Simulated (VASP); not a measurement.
Here is a VASP 6.6.1 calculation.

File INCAR:

```
SYSTEM = TaSe2
ALGO = Normal
DIPOL = 0.5 0.5 0.364
EDIFF = 1E-6
ENCUT = 400
GGA = PS
GGA_COMPAT = .FALSE.
IDIPOL = 3
ISIF = 2
ISMEAR = 0
IVDW = 12
LASPH = .TRUE.
LCHARG = .FALSE.
LDIPOL = .TRUE.
LREAL = .FALSE.
LWAVE = .FALSE.
NBANDS = 18
NELM = 120
NELMDL = -8
PREC = Accurate
SIGMA = 0.04
```

The input KPOINTS:

```
k-points
0
G
  12 12 1
  0 0 0
```

File POSCAR:

```
TaSe2
1.0
    3.3683163417      0.0000000000      0.0000000000
   -1.6841581709      2.9170475199      0.0000000000
    0.0000000000      0.0000000000     25.0200000000
Se Ta
2 1
Direct
    0.6666666667      0.3333333333      0.2964419432
    0.6666666667      0.3333333333      0.4306325814
    0.3333333333      0.6666666667      0.3639673041
```

Potentials or basis: VASP PAW PBE potentials, release 64 (Se, Ta_pv).

The run is started by

```bash
$ cat potpaw_PBE.64/Se/POTCAR potpaw_PBE.64/Ta_pv/POTCAR > POTCAR
$ mpirun -np 1 vasp_std > vasp.out
```

**Question.** What does it give for the dispersion energy per atom?

**Answer.** -0.280 eV.

**Question.** What does it give for the band gap on the k mesh?

**Answer.** Zero (an odd number of electrons rules out a gap without spin polarisation).

**Question.** Predict the largest force.

**Answer.** 0.240 eV/Å.

Forces in eV/Å, atoms in the order of the input:
```
Se   0.000  0.000  0.049
Se   0.000  0.000  0.191
Ta   0.000  0.000 -0.240
```

Caveat: the PAW data sets were made with another functional, which shifts forces and pressure a little; spin-orbit coupling is left out, which moves the levels of the heavy elements; an odd number of electrons without spin polarisation forces a metal; a magnetic or distorted state may lie lower.

Timing: the PBEsol+D3(BJ) single point behind this (3 atoms in its input) took 70 s on one MPI rank of Intel Xeon 8481C. The host was shared with other jobs.
